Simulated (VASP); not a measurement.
# Ti (Fm-3m) in VASP: single point with PBEsol

Aim: the single point of Ti with PBEsol.

Everything below comes from runs of VASP 6.6.1. Logs are shortened: lines on timing, memory, paths and dates and some standing lists are left out, and cuts for length are marked.

## Step 1: The cell of the first run

It takes space group Fm-3m (No. 225, cubic). Conventional cell: a = 6.642 Å, b = 6.642 Å, c = 6.642 Å, α = 90.00°, β = 90.00°, γ = 90.00°. Within 3.8 Å of Ti (site symmetry -43m) lie 10 Ti at 2.88 to 3.32 Å. Ti (site symmetry m-3m) has 8 Ti at 2.88 Å within 3.8 Å.

This isn't the form of Ti at room conditions, which is hcp.

## Step 2: Single point, PBEsol

Contents of INCAR:

```
SYSTEM = Ti
PREC = Accurate ; ENCUT = 500
EDIFF = 1E-6 ; ISMEAR = 1
SIGMA = 0.1 ; LREAL = .False.
LASPH = .True. ; NELM = 120
ALGO = Normal ; ISIF = 2
LWAVE = .False. ; LCHARG = .False.
GGA = PS ; NBANDS = 25
GGA_COMPAT = .False.
```

Contents of KPOINTS:

```
Automatic mesh
0
Gamma
  6 6 6
  0 0 0
```

Contents of POSCAR:

```
Ti
1.0
    0.0000000000      3.3210580000      3.3210580000
    3.3210580000      0.0000000000      3.3210580000
    3.3210580000      3.3210580000      0.0000000000
Ti
3
Direct
    0.7500000000      0.7500000000      0.7500000000
    0.0000000000      0.0000000000      0.0000000000
    0.2500000000      0.2500000000      0.2500000000
```

Potentials or basis: VASP PAW PBE potentials, release 64 (Ti_sv).

The run is started by

```sh
cat potpaw_PBE.64/Ti_sv/POTCAR > POTCAR
mpirun -np 1 vasp_std > vasp.out
```

OUTCAR:

```text
SYSTEM = Ti
   PREC = Accurate
   ENCUT = 500
   EDIFF = 1E-6
   ISMEAR = 1
   LREAL = .False.
   LASPH = .True.
   NELM = 120
   ISIF = 2
   GGA = PS

 ion  position               nearest neighbor table
   1  0.750  0.750  0.750-   2 2.88   2 2.88   2 2.88   2 2.88
   2  0.000  0.000  0.000-   1 2.88   1 2.88   1 2.88   3 2.88   3 2.88   3 2.88   3 2.88   1 2.88

   3  0.250  0.250  0.250-   2 2.88   2 2.88   2 2.88   2 2.88

  LATTYP: Found a face centered cubic cell.
 ALAT       =     6.6421160000

  Lattice vectors:

 A1 = (   0.0000000000,   3.3210580000,   3.3210580000)
 A2 = (   3.3210580000,   0.0000000000,   3.3210580000)
 A3 = (   3.3210580000,   3.3210580000,   0.0000000000)

Analysis of symmetry for initial positions (statically):
=====================================================================
 Subroutine PRICEL returns:
 Original cell was already a primitive cell.

 Routine SETGRP: Setting up the symmetry group for a
 face centered cubic supercell.

 Subroutine GETGRP returns: Found 48 space group operations
 (whereof 48 operations were pure point group operations)
 out of a pool of 48 trial point group operations.

The static configuration has the point symmetry O_h .

Analysis of symmetry for dynamics (positions and initial velocities):
=====================================================================
 Subroutine PRICEL returns:
 Original cell was already a primitive cell.

 Routine SETGRP: Setting up the symmetry group for a
 face centered cubic supercell.

 Subroutine GETGRP returns: Found 48 space group operations
 (whereof 48 operations were pure point group operations)
 out of a pool of 48 trial point group operations.

The dynamic configuration has the point symmetry O_h .

 Subroutine INISYM returns: Found 48 space group operations
 (whereof 48 operations are pure point group operations),
 and found     1 'primitive' translations

----------------------------------------------------------------------------------------

                                     Primitive cell

  volume of cell :      73.2587

  direct lattice vectors                    reciprocal lattice vectors
     0.000000000  3.321058000  3.321058000    -0.150554432  0.150554432  0.150554432
     3.321058000  0.000000000  3.321058000     0.150554432 -0.150554432  0.150554432
     3.321058000  3.321058000  0.000000000     0.150554432  0.150554432 -0.150554432

  length of vectors
     4.696685265  4.696685265  4.696685265     0.260767925  0.260767925  0.260767925

  position of ions in fractional coordinates (direct lattice)
     0.750000000  0.750000000  0.750000000
     0.000000000  0.000000000  0.000000000
     0.250000000  0.250000000  0.250000000

  ion indices of the primitive-cell ions
   primitive index   ion index
                 1           1
                 2           2
                 3           3

----------------------------------------------------------------------------------------

 KPOINTS: Automatic mesh

Automatic generation of k-mesh.
 Grid dimensions read from file:
 generate k-points for:    6    6    6

 Generating k-lattice:

  Cartesian coordinates                     Fractional coordinates (reciprocal lattice)
    -0.025092405  0.025092405  0.025092405     0.166666667  0.000000000  0.000000000
     0.025092405 -0.025092405  0.025092405     0.000000000  0.166666667  0.000000000
     0.025092405  0.025092405 -0.025092405     0.000000000  0.000000000  0.166666667

  Length of vectors
     0.043461321  0.043461321  0.043461321

  Shift w.r.t. Gamma in fractional coordinates (k-lattice)
     0.000000000  0.000000000  0.000000000

 Subroutine IBZKPT returns following result:
 ===========================================

 Found     16 irreducible k-points:

 Following reciprocal coordinates:
            Coordinates               Weight
  0.000000  0.000000  0.000000      1.000000
  0.166667  0.000000  0.000000      8.000000
  0.333333  0.000000  0.000000      8.000000
  0.500000  0.000000  0.000000      4.000000
  0.166667  0.166667  0.000000      6.000000
  0.333333  0.166667  0.000000     24.000000
[... 8 lines left out ...]
 -0.333333  0.333333  0.166667     24.000000
 -0.333333  0.500000  0.166667     12.000000
   k-points           NKPTS =     16   k-points in BZ     NKDIM =     16   number of bands    NBANDS=     25
   number of dos      NEDOS =    301   number of ions     NIONS =      3
   total plane-waves  NPLWV =  46656
   dimension x,y,z NGX =    36 NGY =   36 NGZ =   36
   dimension x,y,z NGXF=    72 NGYF=   72 NGZF=   72
   ions per type =               3
   NGX,Y,Z   is equivalent  to a cutoff of  12.74, 12.74, 12.74 a.u.
   NGXF,Y,Z  is equivalent  to a cutoff of  25.49, 25.49, 25.49 a.u.
 SYSTEM =  Ti
   PREC   = accura    normal or accurate (medium, high low for compatibility)
   ISTART =      0    job   : 0-new  1-cont  2-samecut
   ICHARG =      2    charge: 1-file 2-atom 10-const
   ISPIN  =      1    spin polarized calculation?
   LNONCOLLINEAR =      F non collinear calculations
   LSORBIT =      F    spin-orbit coupling
   LASPH  =      T    aspherical Exc in radial PAW
   ENCUT  =  500.0 eV  36.75 Ry    6.06 a.u.   8.56  8.56  8.56*2*pi/ulx,y,z
   NELM   =    120;   NELMIN=  2; NELMDL= -5     # of ELM steps
   EDIFF  = 0.1E-05   stopping-criterion for ELM
   LREAL  =      F    real-space projection
   EDIFFG = 0.1E-04   stopping-criterion for IOM
   NSW    =      0    number of steps for IOM
   IBRION =     -1    ionic relax: 0-MD 1-quasi-New 2-CG
   NFREE  =      0    steps in history (QN), initial steepest desc. (CG)
   ISIF   =      2    stress and relaxation
   ISYM   =      2    0-nonsym 1-usesym 2-fastsym
   POTIM  = 0.5000    time-step for ionic-motion
   TEBEG  =    0.0;   TEEND  =   0.0 temperature during run
   PSTRESS=    0.0 pullay stress
   NELECT =      36.0000    total number of electrons
   NUPDOWN=      -1.0000    fix difference up-down
   EMIN   =  10.00;   EMAX   =-10.00  energy-range for DOS
   EFERMI =   0.00;   METHOD = LEGACY
   ISMEAR =     1;   SIGMA  =   0.10  broadening in eV -4-tet -1-fermi 0-gaus
   EFERMI_NEDOS =   21; number of points for ismear=-14 and -15
   IALGO  =     38    algorithm
   IMIX   =      4    mixing-type and parameters
     AMIX     =   0.40;   BMIX     =  1.00
     AMIX_MAG =   1.60;   BMIX_MAG =  1.00
  volume/ion in A,a.u.               =      24.42       164.79
  Fermi-wavevector in a.u.,A,eV,Ry     =   1.291881  2.441301 22.707535  1.668957
  Thomas-Fermi vector in A             =   2.423624
   LORBIT       =      0    0 simple, 1 ext, 2 COOP (PROOUT), +10 PAW based schemes
   GGA     = PS    functional components
   LHFCALC =     F    Hartree Fock is set to
   AEXX    =    0.0000 exact exchange contribution
   IVDW    =     0    specifies the selected vdW correction
   LEPSILON=     F    determine dielectric tensor
   LRPA    =     F    only Hartree local field effects (RPA)
 non-spin polarized calculation
 Methfessel and Paxton  Order N= 1 SIGMA  =   0.10
  energy-cutoff  :      500.00
  volume of cell :       73.26
 maximum number of plane-waves:      1874
 NGX is ok and might be reduce to    36

 number of electron      35.9999998 magnetization

 Free energy of the ion-electron system (eV)
  ---------------------------------------------------
  ext. energy  EPLUGINS =         0.00000000
  ---------------------------------------------------
  free energy    TOTEN  =       -21.36104042 eV

  energy without entropy =      -21.36216742  energy(sigma->0) =      -21.36141609

 E-fermi :   4.7618     XC(G=0):  -9.9390

 val. band max:        4.7443392359   @ k =   0.5000   0.5000   0.0000
 cond. band min:       4.7971444994   @ k =  -0.3333   0.3333   0.1667
 fundamental gap:      0.0528052635
 Fermi energy:         4.7617505223

 k-point     1 :       0.0000    0.0000    0.0000
  band No.  band energies     occupation
      1     -52.0246      2.00000
      2     -51.9944      2.00000
      3     -51.4614      2.00000
      4     -28.3756      2.00000
      5     -28.3756      2.00000
      6     -28.3756      2.00000
[... 17 lines left out ...]
     24       7.0952      0.00000
     25       7.4022      0.00000

 k-point     2 :       0.1667    0.0000    0.0000
  band No.  band energies     occupation
      1     -52.0218      2.00000
      2     -51.9959      2.00000
      3     -51.4629      2.00000
      4     -28.3908      2.00000
      5     -28.3795      2.00000
      6     -28.3795      2.00000
[... 17 lines left out ...]
     24       6.7702      0.00000
     25       7.3397      0.00000

 k-point     3 :       0.3333    0.0000    0.0000
  band No.  band energies     occupation
      1     -52.0147      2.00000
      2     -52.0002      2.00000
      3     -51.4658      2.00000
      4     -28.3892      2.00000
      5     -28.3863      2.00000
      6     -28.3863      2.00000
[... 17 lines left out ...]
     24       6.2132     -0.00000
     25       7.2539      0.00000

 k-point     4 :       0.5000    0.0000    0.0000
  band No.  band energies     occupation
      1     -52.0077      2.00000
      2     -52.0058      2.00000
      3     -51.4672      2.00000
      4     -28.3894      2.00000
      5     -28.3894      2.00000
      6     -28.3704      2.00000
[... 17 lines left out ...]
     24       5.9232     -0.00000
     25       7.2169      0.00000
[... 253 lines left out ...]
 k-point    14 :       0.5000    0.3333    0.1667
  band No.  band energies     occupation
      1     -52.0110      2.00000
      2     -52.0020      2.00000
      3     -51.4678      2.00000
      4     -28.4339      2.00000
      5     -28.4032      2.00000
      6     -28.3858      2.00000
[... 17 lines left out ...]
     24       6.3848     -0.00000
     25       7.0216      0.00000

 k-point    15 :      -0.3333    0.3333    0.1667
  band No.  band energies     occupation
      1     -52.0063      2.00000
      2     -52.0058      2.00000
      3     -51.4688      2.00000
      4     -28.4407      2.00000
      5     -28.3959      2.00000
      6     -28.3762      2.00000
[... 17 lines left out ...]
     24       6.2946     -0.00000
     25       7.1576      0.00000

 k-point    16 :      -0.3333    0.5000    0.1667
  band No.  band energies     occupation
      1     -52.0077      2.00000
      2     -52.0038      2.00000
      3     -51.4693      2.00000
      4     -28.4523      2.00000
      5     -28.4129      2.00000
      6     -28.3909      2.00000
[... 17 lines left out ...]
     24       6.4962     -0.00000
     25       7.1852      0.00000

------------------------ aborting loop because EDIFF is reached ----------------------------------------

  FORCE on cell =-STRESS in cart. coord.  units (eV):
  Direction    XX          YY          ZZ          XY          YZ          ZX
  --------------------------------------------------------------------------------------
  -------------------------------------------------------------------------------------
  Total       -5.9497342     -5.9497342     -5.9497342      0.0000000     -0.0000000     -0.0000000
  in kB     -130.1214126   -130.1214126   -130.1214126      0.0000000     -0.0000000     -0.0000000
  external PRESSURE =    -130.1214126 kB  Pullay stress =       0.0000000 kB

 VOLUME and BASIS-vectors are now :
 -----------------------------------------------------------------------------
  energy-cutoff  :      500.00
  volume of cell :       73.26
      direct lattice vectors                 reciprocal lattice vectors
     0.000000000  3.321058000  3.321058000    -0.150554432  0.150554432  0.150554432
     3.321058000  0.000000000  3.321058000     0.150554432 -0.150554432  0.150554432
     3.321058000  3.321058000  0.000000000     0.150554432  0.150554432 -0.150554432

 POSITION                                       TOTAL-FORCE (eV/Angst)
 -----------------------------------------------------------------------------------
      4.98159      4.98159      4.98159        -0.000000     -0.000000     -0.000000
      0.00000      0.00000      0.00000        -0.000000      0.000000     -0.000000
      1.66053      1.66053      1.66053         0.000000      0.000000      0.000000
 -----------------------------------------------------------------------------------
    total drift:                                0.000000      0.000000      0.000000

  FREE ENERGIE OF THE ION-ELECTRON SYSTEM (eV)
  ---------------------------------------------------
  free  energy   TOTEN  =       -21.3610404209 eV

  energy  without entropy=      -21.3621674247  energy(sigma->0) =      -21.36141609
```

It took 49 s on 1 thread of Intel Xeon Platinum 8259CL at 2.50GHz (Skylake/Cascade Lake), shared host; peak memory 0.19 GiB.

What came out:

- Free energy: -21.3610 eV
- Pressure: -13.0 GPa
- Band gap on the k mesh: zero (bands 18 and 19 overlap by 0.34 eV)

Caveat: the cell stands under tension; the PAW data sets were made with another functional, which shifts forces and pressure a little.

The gap in the log of VASP goes by the Fermi energy; the results here count the filled bands.